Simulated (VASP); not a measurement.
# HC16 (a cell with a defect) in VASP: single point with PBE

Aim: the single point of HC16 (a cell with a defect) with PBE.

All numbers are computed with VASP 6.6.1; they aren't measurements. Logs are shortened: lines on timing, memory, paths and dates and some standing lists are left out, and cuts for length are marked.

## Step 1: The cell of the first run

The cell holds a defect, 17 atoms: a = 5.049 Å, b = 5.049 Å, c = 5.049 Å, α = 60.00°, β = 60.00°, γ = 60.00°.

## Step 2: Single point, PBE

Input file INCAR:

```
PREC     = Accurate       # precision mode
ENCUT    = 520            # plane-wave cutoff, eV
EDIFF    = 1E-6           # SCF threshold, eV
ISMEAR   = 0              # smearing method
SIGMA    = 0.05           # smearing width, eV
LREAL    = False          # projectors in reciprocal space
LASPH    = True           # aspherical terms in the spheres
NELM     = 120            # most SCF steps
ALGO     = Normal         # electronic algorithm
ISIF     = 2              # what is computed and relaxed
LWAVE    = False          # write WAVECAR
LCHARG   = True           # write CHGCAR
GGA      = PE             # functional
LELF     = True           # ELF
LVHAR    = True         
NBANDS   = 46             # bands
NELECT   = 64.0         
GGA_COMPAT= False
```

Input file KPOINTS:

```
Automatic mesh
0
Gamma
  3 3 3
```

Input file POSCAR:

```
HC16
1.0
    0.0000000000      3.5700000000      3.5700000000
    3.5700000000      0.0000000000      3.5700000000
    3.5700000000      3.5700000000      0.0000000000
C H
16 1
Direct
   -0.0075536415      0.0069264706      0.0014421569
    0.1178600840      0.1302208683      0.1291609244
   -0.0058959384      0.0059040616      0.5028956583
    0.1182957983      0.1304770308      0.6281075630
   -0.0057953782      0.5028701681     -0.0025410364
    0.1063179272      0.6295257703      0.1276719888
   -0.0064483193      0.5036533613      0.5026505602
    0.1186896359      0.6320047619      0.6243703081
    0.4955694678      0.0137131653      0.0030630252
    0.6195266106      0.1302081232      0.1329851541
    0.4919736695      0.0071971989      0.5069229692
    0.6210147059      0.1305410364      0.6288309524
    0.4889056022      0.4929039216     -0.0098364146
    0.6309344538      0.6390056022      0.1392862745
    0.4949998599      0.5046575630      0.5072365546
    0.6198469188      0.6321911765      0.6263323529
    0.3902759104      0.6871859944      1.1076173669
```

Potentials or basis: VASP PAW PBE potentials, release 64 (C, H).

Started as:

```
cat potpaw_PBE.64/C/POTCAR potpaw_PBE.64/H/POTCAR > POTCAR
mpirun -np 1 vasp_std > vasp.out
```

OUTCAR:

```text
PREC = Accurate
   ENCUT = 520
   EDIFF = 1E-6
   ISMEAR = 0
   LREAL = False
   LASPH = True
   NELM = 120
   ISIF = 2
   GGA = PE
   NELECT = 64.0

 ion  position               nearest neighbor table
   1  0.992  0.007  0.001-  10 1.54   4 1.54   2 1.55   6 1.56
   2  0.118  0.130  0.129-   5 1.54   3 1.54   1 1.55   9 1.56
   3  0.994  0.006  0.503-  12 1.54   2 1.54   8 1.54   4 1.54
   4  0.118  0.130  0.628-   7 1.54   1 1.54  11 1.54   3 1.54
   5  0.994  0.503  0.997-  14 1.51   6 1.52   2 1.54   8 1.54
   6  0.106  0.630  0.128-   5 1.52   7 1.55   1 1.56  13 1.58
   7  0.994  0.504  0.503-   4 1.54  16 1.54   8 1.55   6 1.55
   8  0.119  0.632  0.624-   5 1.54   3 1.54   7 1.55  15 1.55
   9  0.496  0.014  0.003-  10 1.53  12 1.54  14 1.55   2 1.56
  10  0.620  0.130  0.133-  13 1.50   9 1.53   1 1.54  11 1.54
  11  0.492  0.007  0.507-   4 1.54  10 1.54  12 1.54  16 1.55
  12  0.621  0.131  0.629-   3 1.54  15 1.54  11 1.54   9 1.54
  13  0.489  0.493  0.990-  17 1.17  10 1.50  16 1.50   6 1.58  14 1.80
  14  0.631  0.639  0.139-  17 1.19   5 1.51  15 1.52   9 1.55  13 1.80
  15  0.495  0.505  0.507-  14 1.52  16 1.53  12 1.54   8 1.55
  16  0.620  0.632  0.626-  13 1.50  15 1.53   7 1.54  11 1.55
  17  0.390  0.687  0.108-  13 1.17  14 1.19

  LATTYP: Found a face centered cubic cell.
 ALAT       =     7.1400000000

  Lattice vectors:

 A1 = (   0.0000000000,   3.5700000000,   3.5700000000)
 A2 = (   3.5700000000,   0.0000000000,   3.5700000000)
 A3 = (   3.5700000000,   3.5700000000,   0.0000000000)

Analysis of symmetry for initial positions (statically):
=====================================================================
 Subroutine PRICEL returns:
 Original cell was already a primitive cell.

 Routine SETGRP: Setting up the symmetry group for a
 face centered cubic supercell.

 Subroutine GETGRP returns: Found  1 space group operations
 (whereof  1 operations were pure point group operations)
 out of a pool of 48 trial point group operations.

The static configuration has the point symmetry C_1 .

Analysis of symmetry for dynamics (positions and initial velocities):
=====================================================================
 Subroutine PRICEL returns:
 Original cell was already a primitive cell.

 Routine SETGRP: Setting up the symmetry group for a
 face centered cubic supercell.

 Subroutine GETGRP returns: Found  1 space group operations
 (whereof  1 operations were pure point group operations)
 out of a pool of 48 trial point group operations.

The dynamic configuration has the point symmetry C_1 .

 Subroutine INISYM returns: Found  1 space group operations
 (whereof  1 operations are pure point group operations),
 and found     1 'primitive' translations

----------------------------------------------------------------------------------------

                                     Primitive cell

  volume of cell :      90.9986

  direct lattice vectors                    reciprocal lattice vectors
     0.000000000  3.570000000  3.570000000    -0.140056022  0.140056022  0.140056022
     3.570000000  0.000000000  3.570000000     0.140056022 -0.140056022  0.140056022
     3.570000000  3.570000000  0.000000000     0.140056022  0.140056022 -0.140056022

  length of vectors
     5.048742418  5.048742418  5.048742418     0.242584147  0.242584147  0.242584147

  position of ions in fractional coordinates (direct lattice)
     0.992446358  0.006926471  0.001442157
     0.117860084  0.130220868  0.129160924
     0.994104062  0.005904062  0.502895658
     0.118295798  0.130477031  0.628107563
     0.994204622  0.502870168  0.997458964
     0.106317927  0.629525770  0.127671989
[... 9 lines left out ...]
     0.619846919  0.632191177  0.626332353
     0.390275910  0.687185994  0.107617367

  ion indices of the primitive-cell ions
   primitive index   ion index
                 1           1
                 2           2
                 3           3
                 4           4
                 5           5
                 6           6
[... 9 lines left out ...]
                16          16
                17          17

----------------------------------------------------------------------------------------

 KPOINTS: Automatic mesh

Automatic generation of k-mesh.
 Grid dimensions read from file:
 generate k-points for:    3    3    3

 Generating k-lattice:

  Cartesian coordinates                     Fractional coordinates (reciprocal lattice)
    -0.046685341  0.046685341  0.046685341     0.333333333  0.000000000  0.000000000
     0.046685341 -0.046685341  0.046685341     0.000000000  0.333333333  0.000000000
     0.046685341  0.046685341 -0.046685341     0.000000000  0.000000000  0.333333333

  Length of vectors
     0.080861382  0.080861382  0.080861382

  Shift w.r.t. Gamma in fractional coordinates (k-lattice)
     0.000000000  0.000000000  0.000000000

 Subroutine IBZKPT returns following result:
 ===========================================

 Found     14 irreducible k-points:

 Following reciprocal coordinates:
            Coordinates               Weight
  0.000000  0.000000  0.000000      1.000000
  0.333333  0.000000  0.000000      2.000000
  0.000000  0.333333  0.000000      2.000000
  0.000000  0.000000  0.333333      2.000000
  0.333333  0.333333  0.333333      2.000000
  0.333333  0.333333  0.000000      2.000000
  0.000000  0.333333  0.333333      2.000000
  0.333333  0.000000  0.333333      2.000000
 -0.333333  0.333333  0.000000      2.000000
  0.000000 -0.333333  0.333333      2.000000
  0.333333  0.000000 -0.333333      2.000000
  0.333333  0.333333 -0.333333      2.000000
 -0.333333  0.333333 -0.333333      2.000000
  0.333333 -0.333333 -0.333333      2.000000
   k-points           NKPTS =     14   k-points in BZ     NKDIM =     14   number of bands    NBANDS=     46
   number of dos      NEDOS =    301   number of ions     NIONS =     17
   total plane-waves  NPLWV =  64000
   dimension x,y,z NGX =    40 NGY =   40 NGZ =   40
   dimension x,y,z NGXF=    80 NGYF=   80 NGZF=   80
   ions per type =              16   1
   NGX,Y,Z   is equivalent  to a cutoff of  13.17, 13.17, 13.17 a.u.
   NGXF,Y,Z  is equivalent  to a cutoff of  26.34, 26.34, 26.34 a.u.
 SYSTEM =  unknown system
   PREC   = accura    normal or accurate (medium, high low for compatibility)
   ISTART =      0    job   : 0-new  1-cont  2-samecut
   ICHARG =      2    charge: 1-file 2-atom 10-const
   ISPIN  =      1    spin polarized calculation?
   LNONCOLLINEAR =      F non collinear calculations
   LSORBIT =      F    spin-orbit coupling
   LASPH  =      T    aspherical Exc in radial PAW
   ENCUT  =  520.0 eV  38.22 Ry    6.18 a.u.   9.39  9.39  9.39*2*pi/ulx,y,z
   NELM   =    120;   NELMIN=  2; NELMDL= -5     # of ELM steps
   EDIFF  = 0.1E-05   stopping-criterion for ELM
   LREAL  =      F    real-space projection
   EDIFFG = 0.1E-04   stopping-criterion for IOM
   NSW    =      0    number of steps for IOM
   IBRION =     -1    ionic relax: 0-MD 1-quasi-New 2-CG
   NFREE  =      0    steps in history (QN), initial steepest desc. (CG)
   ISIF   =      2    stress and relaxation
   ISYM   =      2    0-nonsym 1-usesym 2-fastsym
   POTIM  = 0.5000    time-step for ionic-motion
   TEBEG  =    0.0;   TEEND  =   0.0 temperature during run
   PSTRESS=    0.0 pullay stress
   NELECT =      64.0000    total number of electrons
   NUPDOWN=      -1.0000    fix difference up-down
   EMIN   =  10.00;   EMAX   =-10.00  energy-range for DOS
   EFERMI =   0.00;   METHOD = LEGACY
   ISMEAR =     0;   SIGMA  =   0.05  broadening in eV -4-tet -1-fermi 0-gaus
   EFERMI_NEDOS =   21; number of points for ismear=-14 and -15
   IALGO  =     38    algorithm
   IMIX   =      4    mixing-type and parameters
     AMIX     =   0.40;   BMIX     =  1.00
     AMIX_MAG =   1.60;   BMIX_MAG =  1.00
  volume/ion in A,a.u.               =       5.35        36.12
  Fermi-wavevector in a.u.,A,eV,Ry     =   1.455872  2.751200 28.838420  2.119564
  Thomas-Fermi vector in A             =   2.572856
   LORBIT       =      0    0 simple, 1 ext, 2 COOP (PROOUT), +10 PAW based schemes
   GGA     = PE    functional components
   LHFCALC =     F    Hartree Fock is set to
   AEXX    =    0.0000 exact exchange contribution
   IVDW    =     0    specifies the selected vdW correction
   LEPSILON=     F    determine dielectric tensor
   LRPA    =     F    only Hartree local field effects (RPA)
 non-spin polarized calculation
 Gauss-broadening in eV      SIGMA  =   0.05
  energy-cutoff  :      520.00
  volume of cell :       91.00
 maximum number of plane-waves:      2453
 NGX is ok and might be reduce to    40

 number of electron      64.0000001 magnetization

 Free energy of the ion-electron system (eV)
  ---------------------------------------------------
  ext. energy  EPLUGINS =         0.00000000
  ---------------------------------------------------
  free energy    TOTEN  =      -155.21461236 eV

  energy without entropy =     -155.21461236  energy(sigma->0) =     -155.21461236

 E-fermi :  10.1503     XC(G=0): -13.2413

 val. band max:        9.8972187665   @ k =   0.0000   0.0000   0.0000
 cond. band min:      12.4072287636   @ k =   0.0000   0.0000   0.0000
 fundamental gap:      2.5100099971
 Fermi energy:        10.1502590306

 k-point     1 :       0.0000    0.0000    0.0000
  band No.  band energies     occupation
      1     -11.9913      2.00000
      2      -6.9493      2.00000
      3      -6.0176      2.00000
      4      -5.9418      2.00000
      5      -5.8828      2.00000
      6      -4.7824      2.00000
[... 36 lines left out ...]
     43      17.7398      0.00000
     44      18.0136      0.00000

 k-point     2 :       0.3333    0.0000    0.0000
  band No.  band energies     occupation
      1     -11.2744      2.00000
      2      -8.9477      2.00000
      3      -6.7118      2.00000
      4      -6.1881      2.00000
      5      -5.9131      2.00000
      6      -5.2064      2.00000
[... 556 lines left out ...]
 k-point    14 :       0.3333   -0.3333   -0.3333
  band No.  band energies     occupation
      1     -10.2110      2.00000
      2      -9.3630      2.00000
      3      -8.8570      2.00000
      4      -6.9682      2.00000
      5      -6.6796      2.00000
      6      -4.6437      2.00000
[... 36 lines left out ...]
     43      19.2571      0.00000
     44      19.4926      0.00000
 [bands above 44 left out]

------------------------ aborting loop because EDIFF is reached ----------------------------------------

  FORCE on cell =-STRESS in cart. coord.  units (eV):
  Direction    XX          YY          ZZ          XY          YZ          ZX
  --------------------------------------------------------------------------------------
  -------------------------------------------------------------------------------------
  Total       -5.9132458     -5.5681180     -5.4740085      2.1916230      2.8245827      2.4832251
  in kB     -104.1122593    -98.0357266    -96.3787753     38.5870688     49.7313481     43.7211954
  external PRESSURE =     -99.5089204 kB  Pullay stress =       0.0000000 kB

 VOLUME and BASIS-vectors are now :
 -----------------------------------------------------------------------------
  energy-cutoff  :      520.00
  volume of cell :       91.00
      direct lattice vectors                 reciprocal lattice vectors
     0.000000000  3.570000000  3.570000000    -0.140056022  0.140056022  0.140056022
     3.570000000  0.000000000  3.570000000     0.140056022 -0.140056022  0.140056022
     3.570000000  3.570000000  0.000000000     0.140056022  0.140056022 -0.140056022

 POSITION                                       TOTAL-FORCE (eV/Angst)
 -----------------------------------------------------------------------------------
      0.02988      3.54818      3.56776         0.001594      0.004305     -0.002146
      0.92599      0.88186      0.88565        -0.001069      0.001899     -0.000604
      1.81642      5.34429      3.57003        -0.001472      0.001988     -0.002662
      2.70815      2.66466      0.88812        -0.000971      0.001420     -0.003952
      5.35618      7.11024      5.34456        -0.007052     -0.002521     -0.003076
      2.70320      0.83534      2.62696         0.005092      0.003585     -0.000260
[... 9 lines left out ...]
      4.49293      4.44886      4.46978        -0.004089     -0.000956      0.005190
      2.83745      1.77748      3.84654         0.017212     -0.047948      0.038754
 -----------------------------------------------------------------------------------
    total drift:                               -0.000023     -0.000036     -0.000020

  FREE ENERGIE OF THE ION-ELECTRON SYSTEM (eV)
  ---------------------------------------------------
  free  energy   TOTEN  =      -155.2146123610 eV

  energy  without entropy=     -155.2146123610  energy(sigma->0) =     -155.21461236
```

It took 1.7 min on 1 thread of Intel Xeon 8481C, shared host; peak memory 0.25 GiB.

Results:

```yaml
Free_energy: -155.2146 eV
Largest_force: 0.064 eV/Å
```

Forces on the atoms (eV/Å):
```
C    0.002  0.004 -0.002
C   -0.001  0.002 -0.001
C   -0.001  0.002 -0.003
C   -0.001  0.001 -0.004
C   -0.007 -0.003 -0.003
C    0.005  0.004  0.000
C    0.000  0.003 -0.001
C   -0.003  0.002 -0.002
C    0.005 -0.004  0.000
C    0.005  0.013 -0.002
C    0.001  0.004 -0.005
C    0.000  0.002 -0.005
C   -0.007  0.008 -0.006
C   -0.010  0.009  0.002
C    0.000  0.002 -0.012
C   -0.004 -0.001  0.005
H    0.017 -0.048  0.039
```

Caveat: the k points lie up to 0.51 Å⁻¹ apart; the cell carries a net charge on a neutralising background, which shifts energy and pressure; the cell is charged against a uniform background, so pressure and absolute levels hang on convention.
